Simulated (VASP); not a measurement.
The system is ReP.

```xyz
2
Lattice="0.0000 2.4459 2.4459 2.4459 0.0000 2.4459 2.4459 2.4459 0.0000" Properties=species:S:1:pos:R:3 pbc="T T T"
Re    2.4459    2.4459    2.4459
P     0.0000    0.0000    0.0000
```

Base run:

```yaml
Program: VASP 6.6.1
Functional: PBEsol
Potentials_or_basis: VASP PAW PBE potentials, release 64 (Re, P)
Cutoff: 520 eV
k_mesh: 12 × 12 × 12
Occupations: gaussian, width 0.05 eV
Spin: no spin polarisation
```

Its results: band gap on the k mesh zero (bands 6 and 7 overlap by 0.79 eV); pressure -2.0 GPa.

Question: The run is repeated on the same cell with these changes: functional from PBEsol to r2SCAN; further incar settings from ALGO = Normal; EDIFF = 1e-06; NBANDS = 13 to ALGO = Normal; EDIFF = 1e-07; NBANDS = 13. What comes out?

Answer: Band gap on the k mesh zero (bands 6 and 7 overlap by 0.80 eV); pressure 1.1 GPa.

Caveats: the PAW data sets were made with another functional, which shifts forces and pressure a little; spin-orbit coupling is left out, which moves the levels of the heavy elements.

Wall time of the runs with 2 atoms in the input: PBEsol single point, 14 s; r2SCAN single point, 67 s. They ran on one MPI rank of Intel Xeon 6975P-C (Granite Rapids). Launch command: `mpirun -np 1 vasp_std > vasp.out`. This isn't a like-for-like benchmark. The hosts were shared with other jobs.
